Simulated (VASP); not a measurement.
# SrTiO3 (P4mm) in VASP: further runs

Runs on SrTiO3. Level: PBE. Tasks: single point.

All numbers are computed with VASP 6.6.1; they aren't measurements. Logs are shortened: lines on timing, memory, paths and dates and some standing lists are left out, and cuts for length are marked.

### 1 The cell of the first run

It takes space group P4mm (No. 99, tetragonal). The conventional cell has a = 3.936 Å, b = 3.936 Å, c = 3.936 Å, α = 90.00°, β = 90.00°, γ = 90.00°. Sr (site symmetry 4mm) has 12 O at 2.73 to 2.84 Å and 8 Ti at 3.35 to 3.47 Å within 3.6 Å. Within 2.6 Å of Ti (site symmetry 4mm) lie 6 O at 1.93 to 2.01 Å. O (site symmetry 4mm) has 2 Ti at 1.93 to 2.01 Å within 2.6 Å. Within 2.6 Å of O (site symmetry 2mm) lie 2 Ti at 1.97 Å.

### 2 Single point, PBE (atoms displaced along a vibrational mode)

The input, INCAR:

```
SYSTEM = SrTiO3
PREC = Accurate
ENCUT = 520
EDIFF = 1E-7
ISMEAR = 0
SIGMA = 0.05
LREAL = .FALSE.
LASPH = .TRUE.
NELM = 60
ALGO = Normal
ISIF = 2
LWAVE = .FALSE.
LCHARG = .FALSE.
GGA = PE
NBANDS = 28
```

The input, KPOINTS:

```
regular mesh
0
G
  8 8 8
  0 0 0
```

The input, POSCAR:

```
SrTiO3
1.0
    3.9364094381      0.0000000000      0.0000000000
    0.0000000000      3.9364094381      0.0000000000
    0.0000000000      0.0000000000      3.9364094381
Sr Ti O
1 1 3
Direct
   -0.0119905429      0.0000000000      0.0000000000
    0.5146326242      0.5000000000      0.5000000000
    0.0050821413      0.5000000000      0.5000000000
    0.5084030993      0.0000000000      0.5000000000
    0.5084030993      0.5000000000      0.0000000000
```

Potentials or basis: VASP PAW PBE potentials, release 64 (Sr_sv, Ti_sv, O).

Command:

```sh
$ cat potpaw_PBE.64/Sr_sv/POTCAR potpaw_PBE.64/Ti_sv/POTCAR potpaw_PBE.64/O/POTCAR > POTCAR
$ mpirun -np 1 vasp_std > vasp.out
```

OUTCAR:

```text
SYSTEM = SrTiO3
   PREC = Accurate
   ENCUT = 520
   EDIFF = 1E-7
   ISMEAR = 0
   LREAL = .FALSE.
   LASPH = .TRUE.
   NELM = 60
   ISIF = 2
   GGA = PE

 ion  position               nearest neighbor table
   1  0.988  0.000  0.000-   4 2.73   5 2.73   4 2.73   5 2.73   3 2.78   3 2.78   3 2.78   3 2.78
                             4 2.84   5 2.84   4 2.84   5 2.84   2 3.35   2 3.35   2 3.35   2 3.35
   2  0.515  0.500  0.500-   3 1.93   4 1.97   5 1.97   5 1.97   4 1.97   3 2.01   1 3.35   1 3.35
                             1 3.35   1 3.35   1 3.47   1 3.47   1 3.47   1 3.47
   3  0.005  0.500  0.500-   2 1.93   2 2.01   1 2.78   1 2.78   1 2.78   1 2.78
   4  0.508  0.000  0.500-   2 1.97   2 1.97   1 2.73   1 2.73   1 2.84   1 2.84
   5  0.508  0.500  0.000-   2 1.97   2 1.97   1 2.73   1 2.73   1 2.84   1 2.84

  LATTYP: Found a simple cubic cell.
 ALAT       =     3.9364094381

  Lattice vectors:

 A1 = (   3.9364094381,   0.0000000000,   0.0000000000)
 A2 = (   0.0000000000,   3.9364094381,   0.0000000000)
 A3 = (   0.0000000000,   0.0000000000,   3.9364094381)

Analysis of symmetry for initial positions (statically):
=====================================================================
 Subroutine PRICEL returns:
 Original cell was already a primitive cell.

 Routine SETGRP: Setting up the symmetry group for a
 simple cubic supercell.

 Subroutine GETGRP returns: Found  8 space group operations
 (whereof  8 operations were pure point group operations)
 out of a pool of 48 trial point group operations.

The static configuration has the point symmetry C_4v.

Analysis of symmetry for dynamics (positions and initial velocities):
=====================================================================
 Subroutine PRICEL returns:
 Original cell was already a primitive cell.

 Routine SETGRP: Setting up the symmetry group for a
 simple cubic supercell.

 Subroutine GETGRP returns: Found  8 space group operations
 (whereof  8 operations were pure point group operations)
 out of a pool of 48 trial point group operations.

The dynamic configuration has the point symmetry C_4v.

 Subroutine INISYM returns: Found  8 space group operations
 (whereof  8 operations are pure point group operations),
 and found     1 'primitive' translations

----------------------------------------------------------------------------------------

                                     Primitive cell

  volume of cell :      60.9959

  direct lattice vectors                    reciprocal lattice vectors
     3.936409438  0.000000000  0.000000000     0.254038615  0.000000000  0.000000000
     0.000000000  3.936409438  0.000000000     0.000000000  0.254038615  0.000000000
     0.000000000  0.000000000  3.936409438     0.000000000  0.000000000  0.254038615

  length of vectors
     3.936409438  3.936409438  3.936409438     0.254038615  0.254038615  0.254038615

  position of ions in fractional coordinates (direct lattice)
     0.988009457  0.000000000  0.000000000
     0.514632624  0.500000000  0.500000000
     0.005082141  0.500000000  0.500000000
     0.508403099  0.000000000  0.500000000
     0.508403099  0.500000000  0.000000000

  ion indices of the primitive-cell ions
   primitive index   ion index
                 1           1
                 2           2
                 3           3
                 4           4
                 5           5

----------------------------------------------------------------------------------------

 KPOINTS: regular mesh

Automatic generation of k-mesh.
 Grid dimensions read from file:
 generate k-points for:    8    8    8

 Generating k-lattice:

  Cartesian coordinates                     Fractional coordinates (reciprocal lattice)
     0.031754827  0.000000000  0.000000000     0.125000000  0.000000000  0.000000000
     0.000000000  0.031754827  0.000000000     0.000000000  0.125000000  0.000000000
     0.000000000  0.000000000  0.031754827     0.000000000  0.000000000  0.125000000

  Length of vectors
     0.031754827  0.031754827  0.031754827

  Shift w.r.t. Gamma in fractional coordinates (k-lattice)
     0.000000000  0.000000000  0.000000000

 Subroutine IBZKPT returns following result:
 ===========================================

 Found     75 irreducible k-points:

 Following reciprocal coordinates:
            Coordinates               Weight
  0.000000  0.000000  0.000000      1.000000
  0.125000  0.000000  0.000000      2.000000
  0.000000  0.125000  0.000000      4.000000
  0.250000  0.000000  0.000000      2.000000
  0.000000  0.250000  0.000000      4.000000
  0.375000  0.000000  0.000000      2.000000
[... 16 lines left out ...]
  0.375000  0.250000  0.000000      8.000000
  0.000000  0.375000  0.250000      8.000000
 [... further k-points ...]
   k-points           NKPTS =     75   k-points in BZ     NKDIM =     75   number of bands    NBANDS=     28
   number of dos      NEDOS =    301   number of ions     NIONS =      5
   total plane-waves  NPLWV =  27000
   dimension x,y,z NGX =    30 NGY =   30 NGZ =   30
   dimension x,y,z NGXF=    60 NGYF=   60 NGZF=   60
   ions per type =               1   1   3
   NGX,Y,Z   is equivalent  to a cutoff of  12.67, 12.67, 12.67 a.u.
   NGXF,Y,Z  is equivalent  to a cutoff of  25.34, 25.34, 25.34 a.u.
 SYSTEM =  SrTiO3
   PREC   = accura    normal or accurate (medium, high low for compatibility)
   ISTART =      0    job   : 0-new  1-cont  2-samecut
   ICHARG =      2    charge: 1-file 2-atom 10-const
   ISPIN  =      1    spin polarized calculation?
   LNONCOLLINEAR =      F non collinear calculations
   LSORBIT =      F    spin-orbit coupling
   LASPH  =      T    aspherical Exc in radial PAW
   ENCUT  =  520.0 eV  38.22 Ry    6.18 a.u.   7.32  7.32  7.32*2*pi/ulx,y,z
   NELM   =     60;   NELMIN=  2; NELMDL= -5     # of ELM steps
   EDIFF  = 0.1E-06   stopping-criterion for ELM
   LREAL  =      F    real-space projection
   EDIFFG = 0.1E-05   stopping-criterion for IOM
   NSW    =      0    number of steps for IOM
   IBRION =     -1    ionic relax: 0-MD 1-quasi-New 2-CG
   NFREE  =      0    steps in history (QN), initial steepest desc. (CG)
   ISIF   =      2    stress and relaxation
   ISYM   =      2    0-nonsym 1-usesym 2-fastsym
   POTIM  = 0.5000    time-step for ionic-motion
   TEBEG  =    0.0;   TEEND  =   0.0 temperature during run
   PSTRESS=    0.0 pullay stress
   NELECT =      40.0000    total number of electrons
   NUPDOWN=      -1.0000    fix difference up-down
   EMIN   =  10.00;   EMAX   =-10.00  energy-range for DOS
   EFERMI =   0.00;   METHOD = LEGACY
   ISMEAR =     0;   SIGMA  =   0.05  broadening in eV -4-tet -1-fermi 0-gaus
   EFERMI_NEDOS =   21; number of points for ismear=-14 and -15
   IALGO  =     38    algorithm
   IMIX   =      4    mixing-type and parameters
     AMIX     =   0.40;   BMIX     =  1.00
     AMIX_MAG =   1.60;   BMIX_MAG =  1.00
  volume/ion in A,a.u.               =      12.20        82.32
  Fermi-wavevector in a.u.,A,eV,Ry     =   1.422311  2.687778 27.524158  2.022969
  Thomas-Fermi vector in A             =   2.543028
   LORBIT       =      0    0 simple, 1 ext, 2 COOP (PROOUT), +10 PAW based schemes
   GGA     = PE    functional components
   LHFCALC =     F    Hartree Fock is set to
   AEXX    =    0.0000 exact exchange contribution
   IVDW    =     0    specifies the selected vdW correction
   LEPSILON=     F    determine dielectric tensor
   LRPA    =     F    only Hartree local field effects (RPA)
 non-spin polarized calculation
 Gauss-broadening in eV      SIGMA  =   0.05
  energy-cutoff  :      520.00
  volume of cell :       61.00
 maximum number of plane-waves:      1671
 NGX is ok and might be reduce to    30

 number of electron      39.9999995 magnetization

 Free energy of the ion-electron system (eV)
  ---------------------------------------------------
  ext. energy  EPLUGINS =         0.00000000
  ---------------------------------------------------
  free energy    TOTEN  =       -40.08731545 eV

  energy without entropy =      -40.08731545  energy(sigma->0) =      -40.08731545

 E-fermi :   4.3565     XC(G=0): -11.1416

 val. band max:        3.9610132217   @ k =   0.5000   0.5000   0.5000
 cond. band min:       5.7779451422   @ k =   0.0000   0.0000   0.0000
 fundamental gap:      1.8169319205
 Fermi energy:         4.3565334700

 k-point     1 :       0.0000    0.0000    0.0000
  band No.  band energies     occupation
      1     -52.5863      2.00000
      2     -28.8929      2.00000
      3     -28.8183      2.00000
      4     -28.8183      2.00000
      5     -28.8174      2.00000
      6     -13.3779      2.00000
[... 20 lines left out ...]
     27       9.3689      0.00000
     28       9.9682      0.00000

 k-point     2 :       0.1250    0.0000    0.0000
  band No.  band energies     occupation
      1     -52.5861      2.00000
      2     -28.9089      2.00000
      3     -28.8179      2.00000
      4     -28.8179      2.00000
      5     -28.8076      2.00000
      6     -13.3836      2.00000
[... 20 lines left out ...]
     27       9.6359      0.00000
     28      10.3376      0.00000

 k-point     3 :       0.0000    0.1250    0.0000
  band No.  band energies     occupation
      1     -52.5861      2.00000
      2     -28.9085      2.00000
      3     -28.8216      2.00000
      4     -28.8179      2.00000
      5     -28.8043      2.00000
      6     -13.3836      2.00000
[... 20 lines left out ...]
     27       9.6298      0.00000
     28      10.3359      0.00000

 k-point     4 :       0.2500    0.0000    0.0000
  band No.  band energies     occupation
      1     -52.5856      2.00000
      2     -28.9407      2.00000
      3     -28.8170      2.00000
      4     -28.8170      2.00000
      5     -28.7909      2.00000
      6     -13.4428      2.00000
[... 578 lines left out ...]
     27      11.1615      0.00000
     28      11.7584      0.00000

 k-point    23 :       0.3750    0.2500    0.0000
  band No.  band energies     occupation
      1     -52.5845      2.00000
      2     -28.9411      2.00000
      3     -28.8531      2.00000
      4     -28.8149      2.00000
      5     -28.7907      2.00000
      6     -13.2742      2.00000
[... 20 lines left out ...]
     27      11.8766      0.00000
     28      12.2458      0.00000

 k-point    24 :       0.0000    0.3750    0.2500
  band No.  band energies     occupation
      1     -52.5845      2.00000
      2     -28.9395      2.00000
      3     -28.8518      2.00000
      4     -28.8177      2.00000
      5     -28.7906      2.00000
      6     -13.2740      2.00000
[... 20 lines left out ...]
     27      11.8947      0.00000
     28      12.1977      0.00000

 [... further k-points ...]

------------------------ aborting loop because EDIFF is reached ----------------------------------------

  FORCE on cell =-STRESS in cart. coord.  units (eV):
  Direction    XX          YY          ZZ          XY          YZ          ZX
  --------------------------------------------------------------------------------------
  -------------------------------------------------------------------------------------
  Total        0.3747910      0.3238029      0.3238029      0.0000000      0.0000000      0.0000000
  in kB        9.8446185      8.5053162      8.5053162      0.0000000      0.0000000      0.0000000
  external PRESSURE =       8.9517503 kB  Pullay stress =       0.0000000 kB

 VOLUME and BASIS-vectors are now :
 -----------------------------------------------------------------------------
  energy-cutoff  :      520.00
  volume of cell :       61.00
      direct lattice vectors                 reciprocal lattice vectors
     3.936409438  0.000000000  0.000000000     0.254038615  0.000000000  0.000000000
     0.000000000  3.936409438  0.000000000     0.000000000  0.254038615  0.000000000
     0.000000000  0.000000000  3.936409438     0.000000000  0.000000000  0.254038615

 POSITION                                       TOTAL-FORCE (eV/Angst)
 -----------------------------------------------------------------------------------
      3.88921      0.00000      0.00000         0.328493     -0.000000      0.000000
      2.02580      1.96820      1.96820        -0.235792      0.000000     -0.000000
      0.02001      1.96820      1.96820         0.000759      0.000000     -0.000000
      2.00128      0.00000      1.96820        -0.046730     -0.000000      0.000000
      2.00128      1.96820      0.00000        -0.046730     -0.000000      0.000000
 -----------------------------------------------------------------------------------
    total drift:                               -0.000270     -0.000000      0.000001

  FREE ENERGIE OF THE ION-ELECTRON SYSTEM (eV)
  ---------------------------------------------------
  free  energy   TOTEN  =       -40.0873154539 eV

  energy  without entropy=      -40.0873154539  energy(sigma->0) =      -40.08731545
```

Run time: 2.8 min. Hardware: 1 thread of Intel Xeon Platinum 8488C (Sapphire Rapids), shared host; peak memory 0.26 GiB.

Results:

| Property | Result |
| --- | --- |
| Free energy | -40.0873 eV |
| Pressure | 0.9 GPa |
| Largest force | 0.328 eV/Å |
| Band gap on the k mesh | 1.82 eV (least direct gap 2.19 eV) |

Forces on the atoms (eV/Å):
```
Sr   0.328  0.000  0.000
Ti  -0.236  0.000  0.000
O    0.001  0.000  0.000
O   -0.047  0.000  0.000
O   -0.047  0.000  0.000
```

Stress tensor (GPa, compression positive):
```
0.98 0.00 0.00
0.00 0.85 0.00
0.00 0.00 0.85
```

Caveat: the cell differs from its parent crystal (atoms displaced along a vibrational mode). A k mesh can miss the band edges.

### 3 Single point, PBE (atoms displaced along a vibrational mode)

The input, INCAR:

```
SYSTEM = SrTiO3
ALGO = Normal ; EDIFF = 1E-7
ENCUT = 520 ; GGA = PE
ISIF = 2 ; ISMEAR = 0
LASPH = .TRUE. ; LCHARG = .FALSE.
LREAL = .FALSE. ; LWAVE = .FALSE.
NBANDS = 28 ; NELM = 60
PREC = Accurate ; SIGMA = 0.05
```

The input, KPOINTS:

```
k-points
0
G
  8 8 8
  0 0 0
```

The input, POSCAR:

```
SrTiO3
1.0
    3.9364094381      0.0000000000      0.0000000000
    0.0000000000      3.9364094381      0.0000000000
    0.0000000000      0.0000000000      3.9364094381
Sr Ti O
1 1 3
Direct
    0.0034176272      0.0000000000      0.0000000000
    0.5161346144      0.5000000000      0.5000000000
   -0.0243877070      0.5000000000      0.5000000000
    0.4786990076      0.0000000000      0.5000000000
    0.4786990076      0.5000000000      0.0000000000
```

Potentials or basis: VASP PAW PBE potentials, release 64 (Sr_sv, Ti_sv, O).

Command:

```sh
$ cat potpaw_PBE.64/Sr_sv/POTCAR potpaw_PBE.64/Ti_sv/POTCAR potpaw_PBE.64/O/POTCAR > POTCAR
$ mpirun -np 1 vasp_std > vasp.out
```

Wall time 2.2 min (1 thread of Intel Xeon Platinum 8488C (Sapphire Rapids), shared host); peak memory 0.26 GiB.

Results (log left out):

| Quantity | Value |
| --- | --- |
| Free energy | -40.0885 eV |
| Pressure | 2.3 GPa |
| Largest force | 0.600 eV/Å |
| Band gap on the k mesh | 1.88 eV (least direct gap 2.45 eV) |

Forces on the atoms (eV/Å):
```
Sr   0.095  0.000  0.000
Ti  -0.600  0.000  0.000
O    0.538  0.000  0.000
O   -0.017  0.000  0.000
O   -0.017  0.000  0.000
```

Stress tensor (GPa, compression positive):
```
5.30 0.00 0.00
0.00 0.85 0.00
0.00 0.00 0.85
```

Levels at points of the mesh, in eV from the valence-band top:
```csv
k point,band 17,band 18,band 19,band 20,band 21,band 22,band 23,band 24
"(0.00, 0.00, 0.00)",-1.19,-0.67,-0.57,-0.57,1.88,2.30,2.30,4.27
"(0.50, 0.00, 0.00)",-2.38,-1.98,-0.73,-0.73,2.04,3.87,3.87,4.27
"(0.00, 0.50, 0.00)",-2.17,-1.97,-1.15,-0.97,2.42,3.67,3.75,4.43
"(0.50, 0.50, 0.00)",-1.73,-1.56,-1.54,-0.23,3.70,3.88,4.17,5.19
"(0.00, 0.50, 0.50)",-1.80,-1.73,-1.73,-0.09,3.76,3.76,4.14,5.05
"(0.50, 0.50, 0.50)",-3.63,-0.15,-0.15,0.00,4.32,4.37,4.37,6.60
```

Caveat: the cell differs from its parent crystal (atoms displaced along a vibrational mode).
